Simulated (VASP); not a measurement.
Set up this calculation in VASP 6.6.1, as the native input.

```
Task                   : single point
Functional             : LDA
Potentials or basis    : VASP PAW LDA potentials, release 64 (Au)
Cutoff                 : 500 eV
k mesh                 : 22 × 22 × 22
Occupations            : gaussian, width 0.05 eV
Spin                   : no spin polarisation
Dipole correction      : no
Further INCAR settings : ALGO = Normal; EDIFF = 1e-06; NBANDS = 12
```

The structure of Au lies in POSCAR:

```
Au
1.0
    0.0000000000      1.7662615358      1.7662615358
    1.7662615358      0.0000000000      1.7662615358
    1.7662615358      1.7662615358      0.0000000000
Au
1
Direct
    0.0000000000      0.0000000000      0.0000000000
```

These files were run (other wordings do the same):

INCAR

```
SYSTEM = Au
  PREC = Accurate
  ENCUT = 500
  EDIFF = 1E-6
  ISMEAR = 0
  SIGMA = 0.05
  LREAL = .FALSE.
  LASPH = .TRUE.
  NELM = 120
  ALGO = Normal
  ISIF = 2
  LWAVE = .FALSE.
  LCHARG = .FALSE.
  NBANDS = 12
  GGA_COMPAT = .FALSE.
```

KPOINTS

```
regular mesh
0
G
  22 22 22
  0 0 0
```

Potentials or basis: VASP PAW LDA potentials, release 64 (Au).

Command:

```sh
$ cat potpaw_LDA.64/Au/POTCAR > POTCAR
$ mpirun -np 1 vasp_std > vasp.out
```

It gave:

The pressure is 247.7 GPa and the band gap on the k mesh is zero (an odd number of electrons rules out a gap without spin polarisation).

Caveat: the cell stands under pressure; spin-orbit coupling is left out, which moves the levels of the heavy elements.

It took 28 s on 1 thread of Intel Xeon 8481C, with other jobs on the host, peak memory 0.15 GiB.
